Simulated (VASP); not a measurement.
# BAs in VASP: single point with PBE+D4

Aim: the single point of BAs with PBE+D4.

Program: VASP 6.6.1. These are calculated values, not measurements. Logs are shortened: lines on timing, memory, paths and dates and some standing lists are left out, and cuts for length are marked.

## 1. The cell of the first run

The cell holds a slab with vacuum, 2 atoms: a = 3.345 Å, b = 3.345 Å, c = 21.320 Å, α = 90.00°, β = 90.00°, γ = 120.00°.

## 2. Single point, PBE+D4

File INCAR:

```
PREC = Accurate
ENCUT = 420
EDIFF = 1E-6
ISMEAR = 0
SIGMA = 0.04
LREAL = False
LASPH = True
NELM = 120
ALGO = Normal
ISIF = 2
LWAVE = False
LCHARG = False
LDIPOL = True
IDIPOL = 3
DIPOL = 0.5 0.5 0.647
GGA = PE
IVDW = 13
NBANDS = 11
GGA_COMPAT = False
NELMDL = -8
```

File KPOINTS:

```
regular mesh
0
Gamma
  12 12 1
```

File POSCAR:

```
BAs
1.0
    3.3449295394      0.0000000000      0.0000000000
   -1.6724647697      2.8967939550      0.0000000000
    0.0000000000      0.0000000000     21.3200000000
B As
1 1
Direct
    0.3333333333      0.6666666667      0.6485719938
    0.0000000000      0.0000000000      0.6454860882
```

Potentials or basis: VASP PAW PBE potentials, release 64 (B, As).

Command:

```console
$ cat potpaw_PBE.64/B/POTCAR potpaw_PBE.64/As/POTCAR > POTCAR
$ mpirun -np 1 vasp_std > vasp.out
```

OUTCAR:

```text
PREC = Accurate
   ENCUT = 420
   EDIFF = 1E-6
   ISMEAR = 0
   LREAL = False
   LASPH = True
   NELM = 120
   ISIF = 2
   GGA = PE
   IVDW = 13
   NELMDL = -8

 ion  position               nearest neighbor table
   1  0.333  0.667  0.649-   2 1.93   2 1.93   2 1.93
   2  0.000  0.000  0.645-   1 1.93   1 1.93   1 1.93

  LATTYP: Found a hexagonal cell.
 ALAT       =     3.3449295394
 C/A-ratio  =     6.3738263389

  Lattice vectors:

 A1 = (   3.3449295394,   0.0000000000,   0.0000000000)
 A2 = (  -1.6724647697,   2.8967939550,   0.0000000000)
 A3 = (   0.0000000000,   0.0000000000,  21.3200000000)

Analysis of symmetry for initial positions (statically):
=====================================================================
 Subroutine PRICEL returns:
 Original cell was already a primitive cell.

 Routine SETGRP: Setting up the symmetry group for a
 hexagonal supercell.

 Subroutine GETGRP returns: Found  6 space group operations
 (whereof  6 operations were pure point group operations)
 out of a pool of 24 trial point group operations.

The static configuration has the point symmetry C_3v.

Analysis of symmetry for dynamics (positions and initial velocities):
=====================================================================
 Subroutine PRICEL returns:
 Original cell was already a primitive cell.

 Routine SETGRP: Setting up the symmetry group for a
 hexagonal supercell.

 Subroutine GETGRP returns: Found  6 space group operations
 (whereof  6 operations were pure point group operations)
 out of a pool of 24 trial point group operations.

The dynamic configuration has the point symmetry C_3v.

 Subroutine INISYM returns: Found  6 space group operations
 (whereof  6 operations are pure point group operations),
 and found     1 'primitive' translations

----------------------------------------------------------------------------------------

                                     Primitive cell

  volume of cell :     206.5817

  direct lattice vectors                    reciprocal lattice vectors
     3.344929539  0.000000000  0.000000000     0.298959960  0.172604613  0.000000000
    -1.672464770  2.896793955  0.000000000     0.000000000  0.345209226  0.000000000
     0.000000000  0.000000000 21.320000000     0.000000000  0.000000000  0.046904315

  length of vectors
     3.344929539  3.344929539 21.320000000     0.345209226  0.345209226  0.046904315

  position of ions in fractional coordinates (direct lattice)
     0.333333333  0.666666667  0.648571994
     0.000000000  0.000000000  0.645486088

  ion indices of the primitive-cell ions
   primitive index   ion index
                 1           1
                 2           2

----------------------------------------------------------------------------------------

[... 86 lines left out ...]
  Thomas-Fermi vector in A             =   1.586930
   LORBIT       =      0    0 simple, 1 ext, 2 COOP (PROOUT), +10 PAW based schemes
   GGA     = PE    functional components
   LHFCALC =     F    Hartree Fock is set to
   AEXX    =    0.0000 exact exchange contribution
   IVDW    =    13    specifies the selected vdW correction
   LEPSILON=     F    determine dielectric tensor
   LRPA    =     F    only Hartree local field effects (RPA)
 non-spin polarized calculation
 Gauss-broadening in eV      SIGMA  =   0.04
  energy-cutoff  :      420.00
  volume of cell :      206.58
 maximum number of plane-waves:      4087
 NGX is ok and might be reduce to    24
   NGX = 11   NGY = 11   NGZ = 71

 dipolmoment           0.000000      0.000000     -0.000000 electrons x Angstroem

 number of electron       8.0000001 magnetization

 dipolmoment           0.000000      0.000000      0.003144 electrons x Angstroem

 Free energy of the ion-electron system (eV)
  ---------------------------------------------------
  ext. energy  EPLUGINS =         0.00000000
  ---------------------------------------------------
  free energy    TOTEN  =       -10.62188330 eV

  energy without entropy =      -10.62188330  energy(sigma->0) =      -10.62188330

 E-fermi :  -3.2286     XC(G=0):  -2.0517

 val. band max:       -3.4552915317   @ k =   0.3333   0.3333   0.0000
 cond. band min:      -2.7234787931   @ k =   0.3333   0.3333   0.0000
 fundamental gap:      0.7318127386
 Fermi energy:        -3.2285875530

 k-point     1 :       0.0000    0.0000    0.0000
  band No.  band energies     occupation
      1     -17.4427      2.00000
      2      -7.5185      2.00000
      3      -4.9339      2.00000
      4      -4.9339      2.00000
      5       0.1011      0.00000
      6       0.7530      0.00000
      7       1.1555      0.00000
      8       1.4704      0.00000
      9       1.4903      0.00000
     10       1.4903      0.00000
     11       2.3410      0.00000
[... 239 lines left out ...]
 k-point    19 :       0.3333    0.3333    0.0000
  band No.  band energies     occupation
      1     -14.4184      2.00000
      2     -11.4208      2.00000
      3      -9.5774      2.00000
      4      -3.4553      2.00000
      5      -2.7235      0.00000
      6       2.9201      0.00000
      7       3.3622      0.00000
      8       5.1230      0.00000
      9       5.8271      0.00000
     10       6.1813      0.00000
     11       6.7216      0.00000

------------------------ aborting loop because EDIFF is reached ----------------------------------------

 vacuum level on the upper side and lower side of the slab       (xc-potential included)        -0.110        -0.165

  DFT-D4 for vdW energy calculation

  Edisp (eV):   -0.32879

  FORCE on cell =-STRESS in cart. coord.  units (eV):
  Direction    XX          YY          ZZ          XY          YZ          ZX
  --------------------------------------------------------------------------------------
  -------------------------------------------------------------------------------------
  Total       1.03044     1.03044    -0.01134     0.00000    -0.00000     0.00000
  in kB       7.99175     7.99175    -0.08793     0.00000    -0.00000     0.00000
  external pressure =        5.30 kB  Pullay stress =        0.00 kB

 VOLUME and BASIS-vectors are now :
 -----------------------------------------------------------------------------
  energy-cutoff  :      420.00
  volume of cell :      206.58
      direct lattice vectors                 reciprocal lattice vectors
     3.344929539  0.000000000  0.000000000     0.298959960  0.172604613  0.000000000
    -1.672464770  2.896793955  0.000000000     0.000000000  0.345209226  0.000000000
     0.000000000  0.000000000 21.320000000     0.000000000  0.000000000  0.046904315

 POSITION                                       TOTAL-FORCE (eV/Angst)
 -----------------------------------------------------------------------------------
     -0.00000      1.93120     13.82755         0.000000      0.000000     -0.069897
      0.00000      0.00000     13.76176        -0.000000     -0.000000      0.069897
 -----------------------------------------------------------------------------------
    total drift:                               -0.000000      0.000000     -0.000007

  FREE ENERGIE OF THE ION-ELECTRON SYSTEM (eV)
  ---------------------------------------------------
  free  energy   TOTEN  =       -10.9506695722 eV

  energy  without entropy=      -10.9506695722  energy(sigma->0) =      -10.95066957

 vacuum level on the upper side and lower side of the slab         1.295         1.237
```

stdout:

```text
POSCAR found type information on POSCAR B As
 POSCAR found :  2 types and       2 ions
 scaLAPACK will be used
 LDA part: xc-table for (Slater+PW92), standard interpolation
 POSCAR, INCAR and KPOINTS ok, starting setup
 FFT: planning ... GRIDC
 FFT: planning ... GRID_SOFT
 FFT: planning ... GRID
 WAVECAR not read
 entering main loop
```

Run time: 79 s. Hardware: 1 thread of Intel Xeon 8481C, shared host; peak memory 0.27 GiB.

Results:

* Free energy: -10.9507 eV
* Largest force: 0.070 eV/Å
* Band gap on the k mesh: 0.73 eV
* Dispersion energy per atom: -0.164 eV

Forces in eV/Å, atoms in the order of the input:
```
B    0.000  0.000 -0.070
As   0.000  0.000  0.070
```

Levels at points of the mesh, in eV from the valence-band top:
```
           k point  band 1  band 2  band 3  band 4  band 5  band 6  band 7  band 8
(0.00, 0.00, 0.00)  -13.99   -4.06   -1.48   -1.48    3.56    4.21    4.61    4.93
(0.50, 0.00, 0.00)  -11.49   -8.33   -3.62   -1.08    1.43    2.65    7.52    8.09
```

Caveat: semilocal functionals underestimate gaps, and a narrow one can read as zero.
